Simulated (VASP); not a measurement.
# Ac2S (Fm-3m) in VASP: notebook

Ac2S is run at these levels: PBEsol; tasks: single point.

Everything below comes from runs of VASP 6.6.1. Logs are shortened: lines on timing, memory, paths and dates and some standing lists are left out, and cuts for length are marked.

**1. The cell of the first run**

It takes space group Fm-3m (No. 225, cubic). Conventional cell: a = 7.184 Å, b = 7.184 Å, c = 7.184 Å, α = 90.00°, β = 90.00°, γ = 90.00°. Ac (site symmetry -43m) has 4 S at 3.11 Å and 6 Ac at 3.59 Å within 4.1 Å. Within 4.1 Å of S (site symmetry m-3m) lie 8 Ac at 3.11 Å.

**2. Single point, PBEsol (30.90 Å³/atom)**

File INCAR:

```
  ALGO = Normal
  EDIFF = 1E-6
  ENCUT = 520
  GGA = PS
  ISIF = 2
  ISMEAR = 0
  LASPH = T
  LCHARG = F
  LREAL = F
  LWAVE = F
  NBANDS = 21
  NELM = 100
  PREC = Accurate
  SIGMA = 0.05
```

File KPOINTS:

```
k-points
0
Gamma
  8 8 8
```

File POSCAR:

```
Ac2S
1.0
    0.0000000000      3.5919188387      3.5919188387
    3.5919188387      0.0000000000      3.5919188387
    3.5919188387      3.5919188387      0.0000000000
Ac S
2 1
Direct
    0.2500000000      0.2500000000      0.2500000000
    0.7500000000      0.7500000000      0.7500000000
    0.0000000000      0.0000000000      0.0000000000
```

Potentials or basis: VASP PAW PBE potentials, release 64 (Ac, S).

On the command line:

```sh
> cat potpaw_PBE.64/Ac/POTCAR potpaw_PBE.64/S/POTCAR > POTCAR
> mpirun -np 1 vasp_std > vasp.out
```

OUTCAR:

```text
EDIFF = 1E-6
   ENCUT = 520
   GGA = PS
   ISIF = 2
   ISMEAR = 0
   LASPH = T
   LREAL = F
   NELM = 100
   PREC = Accurate

 ion  position               nearest neighbor table
   1  0.250  0.250  0.250-   3 3.11   3 3.11   3 3.11   3 3.11   2 3.59   2 3.59   2 3.59   2 3.59
                             2 3.59   2 3.59
   2  0.750  0.750  0.750-   3 3.11   3 3.11   3 3.11   3 3.11   1 3.59   1 3.59   1 3.59   1 3.59
                             1 3.59   1 3.59
   3  0.000  0.000  0.000-   2 3.11   2 3.11   2 3.11   1 3.11   2 3.11   1 3.11   1 3.11   1 3.11

  LATTYP: Found a face centered cubic cell.
 ALAT       =     7.1838376774

  Lattice vectors:

 A1 = (   0.0000000000,   3.5919188387,   3.5919188387)
 A2 = (   3.5919188387,   0.0000000000,   3.5919188387)
 A3 = (   3.5919188387,   3.5919188387,   0.0000000000)

Analysis of symmetry for initial positions (statically):
=====================================================================
 Subroutine PRICEL returns:
 Original cell was already a primitive cell.

 Routine SETGRP: Setting up the symmetry group for a
 face centered cubic supercell.

 Subroutine GETGRP returns: Found 48 space group operations
 (whereof 48 operations were pure point group operations)
 out of a pool of 48 trial point group operations.

The static configuration has the point symmetry O_h .

Analysis of symmetry for dynamics (positions and initial velocities):
=====================================================================
 Subroutine PRICEL returns:
 Original cell was already a primitive cell.

 Routine SETGRP: Setting up the symmetry group for a
 face centered cubic supercell.

 Subroutine GETGRP returns: Found 48 space group operations
 (whereof 48 operations were pure point group operations)
 out of a pool of 48 trial point group operations.

The dynamic configuration has the point symmetry O_h .

 Subroutine INISYM returns: Found 48 space group operations
 (whereof 48 operations are pure point group operations),
 and found     1 'primitive' translations

----------------------------------------------------------------------------------------

                                     Primitive cell

  volume of cell :      92.6850

  direct lattice vectors                    reciprocal lattice vectors
     0.000000000  3.591918839  3.591918839    -0.139201364  0.139201364  0.139201364
     3.591918839  0.000000000  3.591918839     0.139201364 -0.139201364  0.139201364
     3.591918839  3.591918839  0.000000000     0.139201364  0.139201364 -0.139201364

  length of vectors
     5.079740337  5.079740337  5.079740337     0.241103834  0.241103834  0.241103834

  position of ions in fractional coordinates (direct lattice)
     0.250000000  0.250000000  0.250000000
     0.750000000  0.750000000  0.750000000
     0.000000000  0.000000000  0.000000000

  ion indices of the primitive-cell ions
   primitive index   ion index
                 1           1
                 2           2
                 3           3

----------------------------------------------------------------------------------------

 KPOINTS: k-points

Automatic generation of k-mesh.
 Grid dimensions read from file:
 generate k-points for:    8    8    8

 Generating k-lattice:

  Cartesian coordinates                     Fractional coordinates (reciprocal lattice)
    -0.017400170  0.017400170  0.017400170     0.125000000  0.000000000  0.000000000
     0.017400170 -0.017400170  0.017400170     0.000000000  0.125000000  0.000000000
     0.017400170  0.017400170 -0.017400170     0.000000000  0.000000000  0.125000000

  Length of vectors
     0.030137979  0.030137979  0.030137979

  Shift w.r.t. Gamma in fractional coordinates (k-lattice)
     0.000000000  0.000000000  0.000000000

 Subroutine IBZKPT returns following result:
 ===========================================

 Found     29 irreducible k-points:

 Following reciprocal coordinates:
            Coordinates               Weight
  0.000000  0.000000  0.000000      1.000000
  0.125000  0.000000  0.000000      8.000000
  0.250000  0.000000  0.000000      8.000000
  0.375000  0.000000  0.000000      8.000000
  0.500000  0.000000  0.000000      4.000000
  0.125000  0.125000  0.000000      6.000000
[... 16 lines left out ...]
  0.500000  0.250000  0.125000     48.000000
 -0.375000  0.250000  0.125000     24.000000
 [... further k-points ...]
   k-points           NKPTS =     29   k-points in BZ     NKDIM =     29   number of bands    NBANDS=     21
   number of dos      NEDOS =    301   number of ions     NIONS =      3
   total plane-waves  NPLWV =  64000
   dimension x,y,z NGX =    40 NGY =   40 NGZ =   40
   dimension x,y,z NGXF=    80 NGYF=   80 NGZF=   80
   ions per type =               2   1
   NGX,Y,Z   is equivalent  to a cutoff of  13.09, 13.09, 13.09 a.u.
   NGXF,Y,Z  is equivalent  to a cutoff of  26.18, 26.18, 26.18 a.u.
 SYSTEM =  unknown system
   PREC   = accura    normal or accurate (medium, high low for compatibility)
   ISTART =      0    job   : 0-new  1-cont  2-samecut
   ICHARG =      2    charge: 1-file 2-atom 10-const
   ISPIN  =      1    spin polarized calculation?
   LNONCOLLINEAR =      F non collinear calculations
   LSORBIT =      F    spin-orbit coupling
   LASPH  =      T    aspherical Exc in radial PAW
   ENCUT  =  520.0 eV  38.22 Ry    6.18 a.u.   9.44  9.44  9.44*2*pi/ulx,y,z
   NELM   =    100;   NELMIN=  2; NELMDL= -5     # of ELM steps
   EDIFF  = 0.1E-05   stopping-criterion for ELM
   LREAL  =      F    real-space projection
   EDIFFG = 0.1E-04   stopping-criterion for IOM
   NSW    =      0    number of steps for IOM
   IBRION =     -1    ionic relax: 0-MD 1-quasi-New 2-CG
   NFREE  =      0    steps in history (QN), initial steepest desc. (CG)
   ISIF   =      2    stress and relaxation
   ISYM   =      2    0-nonsym 1-usesym 2-fastsym
   POTIM  = 0.5000    time-step for ionic-motion
   TEBEG  =    0.0;   TEEND  =   0.0 temperature during run
   PSTRESS=    0.0 pullay stress
   NELECT =      28.0000    total number of electrons
   NUPDOWN=      -1.0000    fix difference up-down
   EMIN   =  10.00;   EMAX   =-10.00  energy-range for DOS
[... 5 lines left out ...]
     AMIX     =   0.40;   BMIX     =  1.00
     AMIX_MAG =   1.60;   BMIX_MAG =  1.00
  volume/ion in A,a.u.               =      30.90       208.49
  Fermi-wavevector in a.u.,A,eV,Ry     =   1.098477  2.075821 16.417495  1.206652
  Thomas-Fermi vector in A             =   2.234855
   LORBIT       =      0    0 simple, 1 ext, 2 COOP (PROOUT), +10 PAW based schemes
   GGA     = PS    functional components
   LHFCALC =     F    Hartree Fock is set to
   AEXX    =    0.0000 exact exchange contribution
   IVDW    =     0    specifies the selected vdW correction
   LEPSILON=     F    determine dielectric tensor
   LRPA    =     F    only Hartree local field effects (RPA)
 non-spin polarized calculation
 Gauss-broadening in eV      SIGMA  =   0.05
  energy-cutoff  :      520.00
  volume of cell :       92.69
 maximum number of plane-waves:      2533
 NGX is ok and might be reduce to    40
   NGX = 19   NGY = 19   NGZ = 19

 number of electron      28.0000002 magnetization

 Free energy of the ion-electron system (eV)
  ---------------------------------------------------
  ext. energy  EPLUGINS =         0.00000000
  ---------------------------------------------------
  free energy    TOTEN  =       -15.91029629 eV

  energy without entropy =      -15.90550379  energy(sigma->0) =      -15.90790004

 E-fermi :   7.6326     XC(G=0): -10.2525

 val. band max:        7.6047651592   @ k =  -0.3750   0.3750   0.1250
 cond. band min:       7.6382214772   @ k =   0.3750   0.1250   0.0000
 fundamental gap:      0.0334563181
 Fermi energy:         7.6326194967

 k-point     1 :       0.0000    0.0000    0.0000
  band No.  band energies     occupation
      1     -28.0496      2.00000
      2     -27.7160      2.00000
      3      -8.3253      2.00000
      4      -8.3253      2.00000
      5      -8.3253      2.00000
      6      -7.1680      2.00000
[... 13 lines left out ...]
     20      12.0883      0.00000
     21      12.0966      0.00000

 k-point     2 :       0.1250    0.0000    0.0000
  band No.  band energies     occupation
      1     -28.0366      2.00000
      2     -27.7285      2.00000
      3      -8.3182      2.00000
      4      -8.2931      2.00000
      5      -8.2931      2.00000
      6      -7.4718      2.00000
[... 13 lines left out ...]
     20      11.8277      0.00000
     21      12.1039      0.00000

 k-point     3 :       0.2500    0.0000    0.0000
  band No.  band energies     occupation
      1     -27.9999      2.00000
      2     -27.7641      2.00000
      3      -8.3561      2.00000
      4      -8.1973      2.00000
      5      -8.1973      2.00000
      6      -7.8299      2.00000
[... 13 lines left out ...]
     20      11.5233      0.00000
     21      11.5709      0.00000

 k-point     4 :       0.3750    0.0000    0.0000
  band No.  band energies     occupation
      1     -27.9452      2.00000
      2     -27.8177      2.00000
      3      -8.5096      2.00000
      4      -8.0428      2.00000
      5      -8.0428      2.00000
      6      -7.9301      2.00000
[... 13 lines left out ...]
     20      10.5618      0.00000
     21      10.5618      0.00000

 k-point     5 :       0.5000    0.0000    0.0000
  band No.  band energies     occupation
      1     -27.8814      2.00000
      2     -27.8810      2.00000
      3      -8.5927      2.00000
      4      -7.9312      2.00000
      5      -7.8715      2.00000
      6      -7.8715      2.00000
[... 13 lines left out ...]
     20       9.5579      0.00000
     21      10.8091      0.00000
[... 382 lines left out ...]
     20      10.4137      0.00000
     21      10.4137      0.00000

 k-point    22 :       0.3750    0.2500    0.1250
  band No.  band energies     occupation
      1     -27.9760      2.00000
      2     -27.7863      2.00000
      3      -8.6835      2.00000
      4      -8.3646      2.00000
      5      -8.2839      2.00000
      6      -7.6498      2.00000
[... 13 lines left out ...]
     20      11.1589      0.00000
     21      11.3966      0.00000

 k-point    23 :       0.5000    0.2500    0.1250
  band No.  band energies     occupation
      1     -27.9318      2.00000
      2     -27.8291      2.00000
      3      -8.9254      2.00000
      4      -8.4769      2.00000
      5      -8.1147      2.00000
      6      -7.6637      2.00000
[... 13 lines left out ...]
     20      10.4575      0.00000
     21      10.8161      0.00000

 k-point    24 :      -0.3750    0.2500    0.1250
  band No.  band energies     occupation
      1     -27.8802      2.00000
      2     -27.8801      2.00000
      3      -9.0171      2.00000
      4      -8.5076      2.00000
      5      -7.9237      2.00000
      6      -7.8842      2.00000
[... 13 lines left out ...]
     20      10.4431      0.00000
     21      11.1279      0.00000

 [... further k-points ...]

------------------------ aborting loop because EDIFF is reached ----------------------------------------

  FORCE on cell =-STRESS in cart. coord.  units (eV):
  Direction    XX          YY          ZZ          XY          YZ          ZX
  --------------------------------------------------------------------------------------
  -------------------------------------------------------------------------------------
  Total        0.6527802      0.6527802      0.6527802      0.0000000     -0.0000000     -0.0000000
  in kB       11.2841287     11.2841287     11.2841287      0.0000000     -0.0000000     -0.0000000
  external PRESSURE =      11.2841287 kB  Pullay stress =       0.0000000 kB

 VOLUME and BASIS-vectors are now :
 -----------------------------------------------------------------------------
  energy-cutoff  :      520.00
  volume of cell :       92.69
      direct lattice vectors                 reciprocal lattice vectors
     0.000000000  3.591918839  3.591918839    -0.139201364  0.139201364  0.139201364
     3.591918839  0.000000000  3.591918839     0.139201364 -0.139201364  0.139201364
     3.591918839  3.591918839  0.000000000     0.139201364  0.139201364 -0.139201364

 POSITION                                       TOTAL-FORCE (eV/Angst)
 -----------------------------------------------------------------------------------
      1.79596      1.79596      1.79596         0.000000      0.000000      0.000000
      5.38788      5.38788      5.38788        -0.000000     -0.000000     -0.000000
      0.00000      0.00000      0.00000         0.000000     -0.000000      0.000000
 -----------------------------------------------------------------------------------
    total drift:                               -0.000000     -0.000000      0.000000

  FREE ENERGIE OF THE ION-ELECTRON SYSTEM (eV)
  ---------------------------------------------------
  free  energy   TOTEN  =       -15.9102962921 eV

  energy  without entropy=      -15.9055037875  energy(sigma->0) =      -15.90790004
```

Run time: 56 s. Hardware: 1 thread of Intel Xeon 6975P-C (Granite Rapids), shared host; peak memory 0.27 GiB.

Results:

```yaml
Free_energy: -15.9103 eV
Pressure: 1.1 GPa
Band_gap_on_the_k_mesh: zero (bands 14 and 15 overlap by 1.81 eV)
```

Levels at points of the mesh, in eV from the Fermi level:
| k point | band 10 | band 11 | band 12 | band 13 | band 14 | band 15 | band 16 | band 17 | band 18 | band 19 |
| --- | --- | --- | --- | --- | --- | --- | --- | --- | --- | --- |
| (0.00, 0.00, 0.00) | -5.23 | -5.23 | -5.23 | -2.04 | -1.43 | -1.43 | 2.34 | 2.34 | 2.34 | 4.45 |
| (0.50, 0.00, 0.00) | -4.51 | -4.51 | -4.42 | -0.31 | 0.37 | 0.37 | 1.14 | 1.87 | 1.87 | 1.93 |
| (0.50, 0.50, 0.00) | -5.50 | -3.91 | -3.91 | -1.39 | -0.56 | -0.33 | 1.57 | 2.25 | 2.54 | 2.54 |

Caveat: the PAW data sets were made with another functional, which shifts forces and pressure a little; spin-orbit coupling is left out, which moves the levels of the heavy elements.

**3. Single point, PBEsol (30.26 Å³/atom)**

This run uses another cell than the first one, of 30.26 Å³/atom.

File INCAR:

```
SYSTEM = Ac2S
PREC = Accurate
ENCUT = 520
EDIFF = 1E-6
ISMEAR = 0
SIGMA = 0.05
LREAL = .False.
LASPH = .True.
NELM = 100
ALGO = Fast
ISIF = 2
LWAVE = .False.
LCHARG = .False.
GGA = PS
NBANDS = 21
```

File KPOINTS:

```
Automatic mesh
0
Gamma
  8 8 8
  0 0 0
```

File POSCAR:

```
Ac2S
1.0
    0.0000000000      3.5673158827      3.5673158827
    3.5673158827      0.0000000000      3.5673158827
    3.5673158827      3.5673158827      0.0000000000
Ac S
2 1
Direct
    0.2500000000      0.2500000000      0.2500000000
    0.7500000000      0.7500000000      0.7500000000
    0.0000000000      0.0000000000      0.0000000000
```

Potentials or basis: VASP PAW PBE potentials, release 64 (Ac, S).

On the command line:

```sh
> cat potpaw_PBE.64/Ac/POTCAR potpaw_PBE.64/S/POTCAR > POTCAR
> mpirun -np 1 vasp_std > vasp.out
```

Wall time 2.2 min (1 thread of Intel Xeon 6975P-C (Granite Rapids), shared host); peak memory 0.27 GiB.

Results (log left out):

| Item | Value |
| --- | --- |
| Free energy | -15.8898 eV |
| Pressure | 2.5 GPa |
| Band gap on the k mesh | zero (bands 14 and 15 overlap by 1.84 eV) |

Levels at points of the mesh, in eV from the Fermi level:
```tsv
k point	band 10	band 11	band 12	band 13	band 14	band 15	band 16	band 17	band 18	band 19
(0.00, 0.00, 0.00)	-5.33	-5.33	-5.33	-2.02	-1.49	-1.49	2.38	2.38	2.38	4.46
(0.50, 0.00, 0.00)	-4.57	-4.57	-4.45	-0.34	0.34	0.34	1.18	1.90	1.90	1.95
(0.50, 0.50, 0.00)	-5.58	-3.95	-3.95	-1.43	-0.57	-0.35	1.60	2.20	2.54	2.54
```

Caveat: the PAW data sets were made with another functional, which shifts forces and pressure a little; spin-orbit coupling is left out, which moves the levels of the heavy elements.

The gap in the log of VASP goes by the Fermi energy; the results here count the filled bands.